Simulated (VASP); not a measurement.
# MnNb: relaxation of cell and atoms with PBE

Crystal: MnNb.

```
Mn Nb
1.0
     0.00000    2.71603    2.71603
     2.71603    0.00000    2.71603
     2.71603    2.71603    0.00000
Mn Nb
1 1
Direct
  0.00000 0.00000 0.00000
  0.25000 0.25000 0.25000
```

- Program: VASP 6.6.1
- Task: relaxation of cell and atoms
- Functional: PBE
- Potentials or basis: VASP PAW PBE potentials, release 64 (Mn_pv, Nb_sv)
- Cutoff: 500 eV
- k mesh: 18 × 18 × 18
- Occupations: gaussian, width 0.1 eV
- Spin: no spin polarisation
- Dipole correction: no
- Further INCAR settings: ALGO = Normal; EDIFF = 1e-07; IBRION = 2; EDIFFG = -0.01; NSW = 100; ISIF = 3

* Relaxed volume: 20.09 Å³/atom
* Relaxed cell: a = 3.845 Å, b = 3.845 Å, c = 3.845 Å, α = 60.00°, β = 60.00°, γ = 60.00°
* Space group after relaxing (to 0.1 Å): F-43m (No. 216)
* Energy gained by relaxing: 0.0 meV/atom
* Ionic steps: 3
* Pressure after relaxing: 0.0 GPa
* Band gap on the k mesh: zero (bands 13 and 14 overlap by 0.20 eV)

Final structure:
```xyz
2
Lattice="0.0000 2.7185 2.7185 2.7185 0.0000 2.7185 2.7185 2.7185 0.0000" Properties=species:S:1:pos:R:3 pbc="T T T"
Mn    0.0000    0.0000    0.0000
Nb    1.3593    1.3593    1.3593
```

Levels at points of the mesh, in eV from the Fermi level:
```csv
k point,band 10,band 11,band 12,band 13,band 14,band 15,band 16,band 17
"(0.00, 0.00, 0.00)",-1.60,-1.02,-1.02,-1.02,1.12,1.12,1.12,3.85
"(0.50, 0.00, 0.00)",-1.54,-1.54,-1.04,-1.04,0.19,1.91,1.91,3.60
"(0.50, 0.50, 0.00)",-1.02,-1.02,-0.16,0.00,0.08,1.97,3.39,3.71
```

It took 6.6 min on 1 thread of Oxide Virtual Turin-like Processor, with other jobs on the host, peak memory 0.24 GiB.

Caveat: the run has no spin polarisation. Spin polarisation is off, so any magnetic state and its effect on volume and gap are missing.
